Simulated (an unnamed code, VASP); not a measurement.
## Two plane-wave programs on La

```xyz
4
Lattice="3.7727 0.0000 0.0000 -1.8863 3.2673 0.0000 0.0000 0.0000 12.1127" Properties=species:S:1:pos:R:3 pbc="T T T"
La    0.0000    0.0000    0.0000
La   -1.8863    3.2673    6.0564
La    0.0000    2.1782    9.0845
La    1.8863    1.0891    3.0282
```

Alike in both runs: task single point; functional PBE; k mesh 10 × 10 × 3; no spin polarisation.

|  | VASP | unnamed code |
| --- | --- | --- |
| version | VASP 6.6.1 | unnamed code |
| potentials or method | VASP PAW PBE potentials, release 64 (La) | plane waves (420 eV) with PAW, scalar-relativistic |
| plane-wave cutoff (eV) | 520 | 420 |
| occupations | methfessel-paxton of order 1, width 0.6 eV | cold, width 0.6 eV |
| valence electrons in the cell | 44 | 44 |

```tsv
	VASP	unnamed code	unnamed code less VASP
pressure (GPa)	-0.1	-0.1	+0.04
traceless stress, the component that is largest in VASP (GPa)	0.00	0.16	+0.157
```

Neither program's run includes spin-orbit coupling.

Cost of the runs:

- unnamed code: 13 s of wall time on 1 thread of an Intel Xeon Platinum 8259CL (Skylake/Cascade Lake), started by `dft run input.yaml --threads 1 --pin off --max-ram 3584MiB --backend cpu --events-out ev --progress --plain --runs-dir out`.

Each time is that of a single run on a host shared with other jobs, which can slow it. A run may also have computed things that aren't shown. The unnamed code was a development build.
